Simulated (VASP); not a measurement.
Pd, 8 atoms in the cell. The structure is cubic, space group Fm-3m (No. 225). The conventional cell has a = 3.947 Å, b = 3.947 Å, c = 3.947 Å, α = 90.00°, β = 90.00°, γ = 90.00°. Within 3.7 Å of Pd (site symmetry m-3m) lie 12 Pd at 2.79 Å. 

* Program: VASP 6.6.1
* Task: single point
* Functional: PBEsol
* Potentials or basis: VASP PAW PBE potentials, release 64 (Pd)
* Cutoff: 500 eV
* k mesh: 6 × 6 × 6
* Occupations: fermi-dirac, width 0.0816 eV
* Spin: no spin polarisation
* Dipole correction: no
* Further INCAR settings: ALGO = Normal; EDIFF = 1e-06; NBANDS = 50

Potentials or basis: VASP PAW PBE potentials, release 64 (Pd).

Run with:

```sh
$ cat potpaw_PBE.64/Pd/POTCAR > POTCAR
$ mpirun -np 1 vasp_std > vasp.out
```

Hardware: 1 thread of Intel Xeon 8481C (shared host).

Problem. Estimate the wall time of this run.

Solution. Wall time 96 s on 1 thread of Intel Xeon 8481C, with other jobs on the host, peak memory 0.28 GiB. Counts: scf iterations 12, k points 16.
